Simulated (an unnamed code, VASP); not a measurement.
Li2O: VASP beside the unnamed code

```
O Li
1.0
     0.00000    2.32685    2.32685
     2.32685    0.00000    2.32685
     2.32685    2.32685    0.00000
O Li
1 2
Cartesian
  0.0000 0.0000 0.0000
  1.1634 1.1634 1.1634
  3.4903 3.4903 3.4903
```

Alike in both runs: functional PBE; k mesh 6 × 6 × 6; occupations fermi-dirac, width 0.05 eV; no spin polarisation.

|  | VASP | unnamed code |
| --- | --- | --- |
| version | VASP 6.6.1 | unnamed code |
| potentials or method | VASP PAW PBE potentials, release 64 (O, Li_sv) | unnamed-code PAW |
| plane-wave cutoff (eV) | 750 | 420 |
| valence electrons in the cell | 12 | 12 |
| task | single point | band structure |

|  | VASP | unnamed code | unnamed code less VASP |
| --- | --- | --- | --- |
| gap on the k mesh at the Fermi level (eV) | 4.94 | 4.95 | +0.012 |
| least direct gap on the mesh (eV) | 5.11 | 5.11 | -0.001 |
| pressure (GPa) | -1.7 | -1.4 | +0.35 |

Cost of the runs:

- unnamed code: 0.64 s of wall time on 2 threads of an Intel Xeon 6975P-C (Granite Rapids), started by `dft run input.yaml --threads 2 --pin off --max-ram 5632MiB --backend cpu --events-out ev --progress --plain --runs-dir out`.

Each time is that of a single run on a host shared with other jobs, which can slow it. A time includes anything else that the run computed. The unnamed code was a development build.
